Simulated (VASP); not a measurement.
# SiGeH2 in VASP: notebook

Runs on SiGeH2. Level: r2SCAN. Tasks: single point.

Everything below comes from runs of VASP 6.6.1. Logs are shortened: lines on timing, memory, paths and dates and some standing lists are left out, and cuts for length are marked.

### Step 1. The cell of the first run

The cell holds a slab with vacuum, 4 atoms: a = 3.934 Å, b = 3.934 Å, c = 31.105 Å, α = 90.00°, β = 90.00°, γ = 120.00°.

### Step 2. Single point, r2SCAN

Contents of POSCAR:

```
SiGeH2
1.0
    3.9342551494      0.0000000000      0.0000000000
   -1.9671275747      3.4071649043      0.0000000000
    0.0000000000      0.0000000000     31.1052000000
Si Ge H
1 1 2
Direct
    0.3333333333      0.6666666667      0.3326469565
    0.6666666667      0.3333333333      0.3094191998
    0.3333333333      0.6666666667      0.3805662280
    0.6666666667      0.3333333333      0.2601145519
```

Contents of INCAR.step1:

```
PREC = Accurate
ENCUT = 450
ISMEAR = 0
SIGMA = 0.01
LREAL = False
LASPH = True
NELM = 120
LDIPOL = True
IDIPOL = 3
DIPOL = 0.5 0.5 0.321
NBANDS = 18
GGA = PE
ALGO = Normal
EDIFF = 1E-5
LWAVE = True
LCHARG = False
GGA_COMPAT = False
NELMDL = -8
```

Contents of INCAR.step2:

```
PREC = Accurate
ENCUT = 450
EDIFF = 1E-6
ISMEAR = 0
SIGMA = 0.01
LREAL = False
LASPH = True
NELM = 120
ALGO = Normal
ISIF = 2
LWAVE = False
LCHARG = False
LDIPOL = True
IDIPOL = 3
DIPOL = 0.5 0.5 0.321
METAGGA = R2SCAN
LMIXTAU = True
NBANDS = 18
ISTART = 1
GGA_COMPAT = False
```

Contents of KPOINTS:

```
Automatic mesh
0
Gamma
  6 6 1
```

Potentials or basis: VASP PAW PBE potentials, release 64 (Si, Ge_d, H).

The run is started by

```sh
cat potpaw_PBE.64/Si/POTCAR potpaw_PBE.64/Ge_d/POTCAR potpaw_PBE.64/H/POTCAR > POTCAR
cp INCAR.step1 INCAR
mpirun -np 1 vasp_std > vasp.out
cp INCAR.step2 INCAR
mpirun -np 1 vasp_std > vasp.out
```

OUTCAR:

```text
PREC = Accurate
   ENCUT = 450
   EDIFF = 1E-6
   ISMEAR = 0
   LREAL = False
   LASPH = True
   NELM = 120
   ISIF = 2
   METAGGA = R2SCAN
   ISTART = 1

 ion  position               nearest neighbor table
   1  0.333  0.667  0.333-   3 1.49   2 2.38   2 2.38   2 2.38
   2  0.667  0.333  0.309-   4 1.53   1 2.38   1 2.38   1 2.38
   3  0.333  0.667  0.381-   1 1.49
   4  0.667  0.333  0.260-   2 1.53

  LATTYP: Found a hexagonal cell.
 ALAT       =     3.9342551494
 C/A-ratio  =     7.9062487863

  Lattice vectors:

 A1 = (   3.9342551494,   0.0000000000,   0.0000000000)
 A2 = (  -1.9671275747,   3.4071649043,   0.0000000000)
 A3 = (   0.0000000000,   0.0000000000,  31.1052000000)

Analysis of symmetry for initial positions (statically):
=====================================================================
 Subroutine PRICEL returns:
 Original cell was already a primitive cell.

 Routine SETGRP: Setting up the symmetry group for a
 hexagonal supercell.

 Subroutine GETGRP returns: Found  6 space group operations
 (whereof  6 operations were pure point group operations)
 out of a pool of 24 trial point group operations.

The static configuration has the point symmetry C_3v.

Analysis of symmetry for dynamics (positions and initial velocities):
=====================================================================
 Subroutine PRICEL returns:
 Original cell was already a primitive cell.

 Routine SETGRP: Setting up the symmetry group for a
 hexagonal supercell.

 Subroutine GETGRP returns: Found  6 space group operations
 (whereof  6 operations were pure point group operations)
 out of a pool of 24 trial point group operations.

The dynamic configuration has the point symmetry C_3v.

 Subroutine INISYM returns: Found  6 space group operations
 (whereof  6 operations are pure point group operations),
 and found     1 'primitive' translations

----------------------------------------------------------------------------------------

                                     Primitive cell

  volume of cell :     416.9545

  direct lattice vectors                    reciprocal lattice vectors
     3.934255149  0.000000000  0.000000000     0.254177719  0.146749575  0.000000000
    -1.967127575  3.407164904  0.000000000     0.000000000  0.293499149  0.000000000
     0.000000000  0.000000000 31.105200000     0.000000000  0.000000000  0.032148965

  length of vectors
     3.934255149  3.934255149 31.105200000     0.293499149  0.293499149  0.032148965

  position of ions in fractional coordinates (direct lattice)
     0.333333333  0.666666667  0.332646956
     0.666666667  0.333333333  0.309419200
     0.333333333  0.666666667  0.380566228
     0.666666667  0.333333333  0.260114552

  ion indices of the primitive-cell ions
   primitive index   ion index
                 1           1
                 2           2
                 3           3
                 4           4

----------------------------------------------------------------------------------------

 KPOINTS: Automatic mesh

Automatic generation of k-mesh.
 Grid dimensions read from file:
 generate k-points for:    6    6    1

 Generating k-lattice:

  Cartesian coordinates                     Fractional coordinates (reciprocal lattice)
     0.042362953  0.024458262  0.000000000     0.166666667  0.000000000  0.000000000
     0.000000000  0.048916525  0.000000000     0.000000000  0.166666667  0.000000000
     0.000000000  0.000000000  0.032148965     0.000000000  0.000000000  1.000000000

  Length of vectors
     0.048916525  0.048916525  0.032148965

  Shift w.r.t. Gamma in fractional coordinates (k-lattice)
     0.000000000  0.000000000  0.000000000

 Subroutine IBZKPT returns following result:
 ===========================================

 Found      7 irreducible k-points:

 Following reciprocal coordinates:
            Coordinates               Weight
  0.000000  0.000000  0.000000      1.000000
  0.166667  0.000000  0.000000      6.000000
  0.333333  0.000000  0.000000      6.000000
  0.500000 -0.000000  0.000000      3.000000
  0.166667  0.166667  0.000000      6.000000
  0.333333  0.166667  0.000000     12.000000
  0.333333  0.333333  0.000000      2.000000
   k-points           NKPTS =      7   k-points in BZ     NKDIM =      7   number of bands    NBANDS=     18
   number of dos      NEDOS =    301   number of ions     NIONS =      4
   total plane-waves  NPLWV = 169344
   dimension x,y,z NGX =    28 NGY =   28 NGZ =  216
   dimension x,y,z NGXF=    56 NGYF=   56 NGZF=  432
   ions per type =               1   1   2
   NGX,Y,Z   is equivalent  to a cutoff of  11.83, 11.83, 11.54 a.u.
   NGXF,Y,Z  is equivalent  to a cutoff of  23.66, 23.66, 23.09 a.u.
 SYSTEM =  unknown system
   PREC   = accura    normal or accurate (medium, high low for compatibility)
   ISTART =      1    job   : 0-new  1-cont  2-samecut
   ICHARG =      0    charge: 1-file 2-atom 10-const
   ISPIN  =      1    spin polarized calculation?
   LNONCOLLINEAR =      F non collinear calculations
   LSORBIT =      F    spin-orbit coupling
   LASPH  =      T    aspherical Exc in radial PAW
   ENCUT  =  450.0 eV  33.07 Ry    5.75 a.u.   6.80  6.80 53.80*2*pi/ulx,y,z
   NELM   =    120;   NELMIN=  2; NELMDL=  0     # of ELM steps
   EDIFF  = 0.1E-05   stopping-criterion for ELM
   LREAL  =      F    real-space projection
   EDIFFG = 0.1E-04   stopping-criterion for IOM
   NSW    =      0    number of steps for IOM
   IBRION =     -1    ionic relax: 0-MD 1-quasi-New 2-CG
   NFREE  =      0    steps in history (QN), initial steepest desc. (CG)
   ISIF   =      2    stress and relaxation
   ISYM   =      2    0-nonsym 1-usesym 2-fastsym
   POTIM  = 0.5000    time-step for ionic-motion
   TEBEG  =    0.0;   TEEND  =   0.0 temperature during run
   PSTRESS=    0.0 pullay stress
   NELECT =      20.0000    total number of electrons
   NUPDOWN=      -1.0000    fix difference up-down
   EMIN   =  10.00;   EMAX   =-10.00  energy-range for DOS
   EFERMI =   0.00;   METHOD = LEGACY
   ISMEAR =     0;   SIGMA  =   0.01  broadening in eV -4-tet -1-fermi 0-gaus
   EFERMI_NEDOS =   21; number of points for ismear=-14 and -15
   IALGO  =     38    algorithm
   IMIX   =      4    mixing-type and parameters
     AMIX     =   0.40;   BMIX     =  1.00
     AMIX_MAG =   1.60;   BMIX_MAG =  1.00
  volume/ion in A,a.u.               =     104.24       703.44
  Fermi-wavevector in a.u.,A,eV,Ry     =   0.594824  1.124055  4.813956  0.353816
  Thomas-Fermi vector in A             =   1.644554
   LORBIT       =      0    0 simple, 1 ext, 2 COOP (PROOUT), +10 PAW based schemes
   METAGGA = R2SCAN    functional components
   LHFCALC =     F    Hartree Fock is set to
   AEXX    =    0.0000 exact exchange contribution
   IVDW    =     0    specifies the selected vdW correction
   LEPSILON=     F    determine dielectric tensor
   LRPA    =     F    only Hartree local field effects (RPA)
 non-spin polarized calculation
 Gauss-broadening in eV      SIGMA  =   0.01
  energy-cutoff  :      450.00
  volume of cell :      416.95
 maximum number of plane-waves:      9093
 NGX is ok and might be reduce to    28
   NGX = 13   NGY = 13   NGZ =107

 number of electron      20.0000001 magnetization

 dipolmoment           0.000000      0.000000     -0.001921 electrons x Angstroem

 Free energy of the ion-electron system (eV)
  ---------------------------------------------------
  ext. energy  EPLUGINS =         0.00000000
  ---------------------------------------------------
  free energy    TOTEN  =       -29.23659532 eV

  energy without entropy =      -29.23659532  energy(sigma->0) =      -29.23659532

 E-fermi :  -3.9971     XC(G=0):  -1.5277

 val. band max:       -4.1033348973   @ k =   0.0000   0.0000   0.0000
 cond. band min:      -1.8489319257   @ k =   0.0000   0.0000   0.0000
 fundamental gap:      2.2544029717
 Fermi energy:        -3.9971434761

 k-point     1 :       0.0000    0.0000    0.0000
  band No.  band energies     occupation
      1     -28.3905      2.00000
      2     -28.3660      2.00000
      3     -28.3660      2.00000
      4     -28.3200      2.00000
      5     -28.3200      2.00000
      6     -15.4781      2.00000
[... 10 lines left out ...]
     17       1.3539      0.00000
     18       1.9072      0.00000

 k-point     2 :       0.1667    0.0000    0.0000
  band No.  band energies     occupation
      1     -28.3891      2.00000
      2     -28.3665      2.00000
      3     -28.3637      2.00000
      4     -28.3208      2.00000
      5     -28.3199      2.00000
      6     -15.1664      2.00000
[... 10 lines left out ...]
     17       1.7270      0.00000
     18       2.1719      0.00000

 k-point     3 :       0.3333    0.0000    0.0000
  band No.  band energies     occupation
      1     -28.3866      2.00000
      2     -28.3671      2.00000
      3     -28.3592      2.00000
      4     -28.3224      2.00000
      5     -28.3198      2.00000
      6     -14.2923      2.00000
[... 10 lines left out ...]
     17       2.8331      0.00000
     18       3.0018      0.00000

 k-point     4 :       0.5000   -0.0000    0.0000
  band No.  band energies     occupation
      1     -28.3856      2.00000
      2     -28.3673      2.00000
      3     -28.3570      2.00000
      4     -28.3232      2.00000
      5     -28.3196      2.00000
      6     -13.4622      2.00000
[... 10 lines left out ...]
     17       4.3498      0.00000
     18       4.3573      0.00000

 k-point     5 :       0.1667    0.1667    0.0000
  band No.  band energies     occupation
      1     -28.3870      2.00000
      2     -28.3668      2.00000
      3     -28.3607      2.00000
      4     -28.3218      2.00000
      5     -28.3200      2.00000
      6     -14.5670      2.00000
[... 10 lines left out ...]
     17       2.4205      0.00000
     18       2.6629      0.00000

 k-point     6 :       0.3333    0.1667    0.0000
  band No.  band energies     occupation
      1     -28.3849      2.00000
      2     -28.3665      2.00000
      3     -28.3583      2.00000
      4     -28.3227      2.00000
      5     -28.3202      2.00000
      6     -13.5471      2.00000
[... 10 lines left out ...]
     17       3.8855      0.00000
     18       3.9862      0.00000

 k-point     7 :       0.3333    0.3333    0.0000
  band No.  band energies     occupation
      1     -28.3837      2.00000
      2     -28.3655      2.00000
      3     -28.3591      2.00000
      4     -28.3217      2.00000
      5     -28.3216      2.00000
      6     -12.8401      2.00000
[... 10 lines left out ...]
     17       4.8848      0.00000
     18       4.9376      0.00000

------------------------ aborting loop because EDIFF is reached ----------------------------------------

 vacuum level on the upper side and lower side of the slab       (xc-potential included)        -0.010         0.016

  FORCE on cell =-STRESS in cart. coord.  units (eV):
  Direction    XX          YY          ZZ          XY          YZ          ZX
  --------------------------------------------------------------------------------------
  -------------------------------------------------------------------------------------
  Total       -0.1185967     -0.1185967     -0.0675319      0.0000000      0.0000000     -0.0000000
  in kB       -0.4557161     -0.4557161     -0.2594962      0.0000000      0.0000000     -0.0000000
  external PRESSURE =      -0.3903095 kB  Pullay stress =       0.0000000 kB

 VOLUME and BASIS-vectors are now :
 -----------------------------------------------------------------------------
  energy-cutoff  :      450.00
  volume of cell :      416.95
      direct lattice vectors                 reciprocal lattice vectors
     3.934255149  0.000000000  0.000000000     0.254177719  0.146749575  0.000000000
    -1.967127575  3.407164904  0.000000000     0.000000000  0.293499149  0.000000000
     0.000000000  0.000000000 31.105200000     0.000000000  0.000000000  0.032148965

 POSITION                                       TOTAL-FORCE (eV/Angst)
 -----------------------------------------------------------------------------------
     -0.00000      2.27144     10.34705        -0.000000     -0.000000      0.020063
      1.96713      1.13572      9.62455         0.000000      0.000000      0.030705
     -0.00000      2.27144     11.83759         0.000000     -0.000000     -0.016420
      1.96713      1.13572      8.09092        -0.000000     -0.000000     -0.034349
 -----------------------------------------------------------------------------------
    total drift:                                0.000000      0.000001      0.001856

  FREE ENERGIE OF THE ION-ELECTRON SYSTEM (eV)
  ---------------------------------------------------
  free  energy   TOTEN  =       -29.2365953164 eV

  energy  without entropy=      -29.2365953164  energy(sigma->0) =      -29.23659532

 vacuum level on the upper side and lower side of the slab         1.059         1.086
```

Run time: 7.2 min. Hardware: 1 thread of Intel Xeon 8481C, shared host; peak memory 0.48 GiB.

What came out:

```yaml
Free_energy: -29.2366 eV
Largest_force: 0.034 eV/Å
Band_gap_on_the_k_mesh: 2.25 eV
```

Forces in eV/Å, atoms in the order of the input:
```
Si   0.000  0.000  0.020
Ge   0.000  0.000  0.031
H    0.000  0.000 -0.016
H    0.000  0.000 -0.034
```

Levels at points of the mesh, in eV from the valence-band top:
```csv
k point,band 8,band 9,band 10,band 11,band 12,band 13
"(0.00, 0.00, 0.00)",-2.66,0.00,0.00,2.25,4.35,4.35
"(0.50, 0.00, 0.00)",-3.87,-2.96,-1.59,2.43,4.14,5.18
```

Caveat: the PAW data sets were made with another functional, which shifts forces and pressure a little.

### Step 3. Single point, r2SCAN

POSCAR is that of step 2.

Contents of INCAR.step1:

```
SYSTEM = SiGeH2
PREC     = Accurate       ! precision mode
ENCUT    = 450            ! plane-wave cutoff, eV
ISMEAR   = 0              ! smearing method
SIGMA    = 0.01           ! smearing width, eV
LREAL    = .False.        ! projectors in reciprocal space
LASPH    = .True.         ! aspherical terms in the spheres
NELM     = 120            ! most SCF steps
LDIPOL   = .True.       
IDIPOL   = 3            
DIPOL    = 0.5 0.5 0.321
NBANDS   = 18             ! bands
GGA      = PE             ! functional
ALGO     = Normal         ! electronic algorithm
EDIFF    = 1E-5           ! SCF threshold, eV
LWAVE    = .True.         ! write WAVECAR
LCHARG   = .False.        ! write CHGCAR
GGA_COMPAT= .False.      
NELMDL   = -8
```

Contents of INCAR.step2:

```
SYSTEM = SiGeH2
PREC     = Accurate       ! precision mode
ENCUT    = 450            ! plane-wave cutoff, eV
EDIFF    = 1E-6           ! SCF threshold, eV
ISMEAR   = 0              ! smearing method
SIGMA    = 0.01           ! smearing width, eV
LREAL    = .False.        ! projectors in reciprocal space
LASPH    = .True.         ! aspherical terms in the spheres
NELM     = 120            ! most SCF steps
ALGO     = Normal         ! electronic algorithm
ISIF     = 2              ! what is computed and relaxed
LWAVE    = .False.        ! write WAVECAR
LCHARG   = .True.         ! write CHGCAR
LDIPOL   = .True.       
IDIPOL   = 3            
DIPOL    = 0.5 0.5 0.321
METAGGA  = R2SCAN         ! meta-GGA
LMIXTAU  = .True.       
LELF     = .True.         ! ELF
LVHAR    = .True.       
LVACPOTAV= .True.       
NBANDS   = 18             ! bands
ISTART   = 1            
GGA_COMPAT= .False.
```

Contents of KPOINTS:

```
regular mesh
0
Gamma
  6 6 1
  0 0 0
```

Potentials or basis: VASP PAW PBE potentials, release 64 (Si, Ge_d, H).

The run is started by

```sh
cat potpaw_PBE.64/Si/POTCAR potpaw_PBE.64/Ge_d/POTCAR potpaw_PBE.64/H/POTCAR > POTCAR
cp INCAR.step1 INCAR
mpirun -np 1 vasp_std > vasp.out
cp INCAR.step2 INCAR
mpirun -np 1 vasp_std > vasp.out
```

Run time: 6.3 min. Hardware: 1 thread of Intel Xeon 8481C, shared host; peak memory 0.48 GiB.

The run converged. Its results:

```yaml
Free_energy: -29.2366 eV
Largest_force: 0.034 eV/Å
Band_gap_on_the_k_mesh: 2.25 eV
Ionisation_potential_of_the_upper_face: 5.16 eV
```

Forces in eV/Å, atoms in the order of the input:
```
Si   0.000  0.000  0.020
Ge   0.000  0.000  0.031
H    0.000  0.000 -0.016
H    0.000  0.000 -0.034
```

Levels at points of the mesh, in eV from the valence-band top:
```csv
k point,band 6,band 7,band 8,band 9,band 10,band 11,band 12,band 13,band 14,band 15
"(0.00, 0.00, 0.00)",-11.37,-6.30,-2.66,0.00,0.00,2.25,4.35,4.35,4.59,5.16
"(0.50, 0.00, 0.00)",-9.36,-7.54,-3.87,-2.96,-1.59,2.43,4.14,5.18,7.02,7.89
```

Caveat: the PAW data sets were made with another functional, which shifts forces and pressure a little.
